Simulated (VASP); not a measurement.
Set up this calculation in VASP 6.6.1, as the native input.

* Task: single point
* Functional: PBE
* Potentials or basis: VASP PAW PBE potentials, release 64 (Cs_sv, Br)
* Cutoff: 500 eV
* k mesh: 6 × 6 × 6
* Occupations: fermi-dirac, width 0.01 eV
* Spin: no spin polarisation
* Dipole correction: no
* Further INCAR settings: ALGO = Normal; EDIFF = 1e-06; NBANDS = 15

The structure of CsBr lies in POSCAR:

```
CsBr
1.0
    4.3256222200      0.0000000000      0.0000000000
    0.0000000000      4.3256222200      0.0000000000
    0.0000000000      0.0000000000      4.3256222200
Cs Br
1 1
Direct
    0.0000000000      0.0000000000      0.0000000000
    0.5000000000      0.5000000000      0.5000000000
```

The input as run:

INCAR

```
SYSTEM = CsBr
PREC = Accurate
ENCUT = 500
EDIFF = 1E-6
ISMEAR = -1
SIGMA = 0.01
LREAL = .FALSE.
LASPH = .TRUE.
NELM = 120
ALGO = Normal
ISIF = 2
LWAVE = .FALSE.
LCHARG = .FALSE.
GGA = PE
NBANDS = 15
GGA_COMPAT = .FALSE.
```

KPOINTS

```
Automatic mesh
0
G
  6 6 6
  0 0 0
```

Potentials or basis: VASP PAW PBE potentials, release 64 (Cs_sv, Br).

Command:

```console
$ cat potpaw_PBE.64/Cs_sv/POTCAR potpaw_PBE.64/Br/POTCAR > POTCAR
$ mpirun -np 1 vasp_std > vasp.out
```

It gave:

```json
{"Pressure": "0.7 GPa", "Band gap on the k mesh": "4.41 eV (least direct gap 4.42 eV)"}
```

Caveat: spin-orbit coupling is left out, which moves the levels of the heavy elements.

Run time: 16 s on 1 thread of Intel(R) Xeon(R) 6975P-C (Granite Rapids) (shared host), peak memory 0.18 GiB.
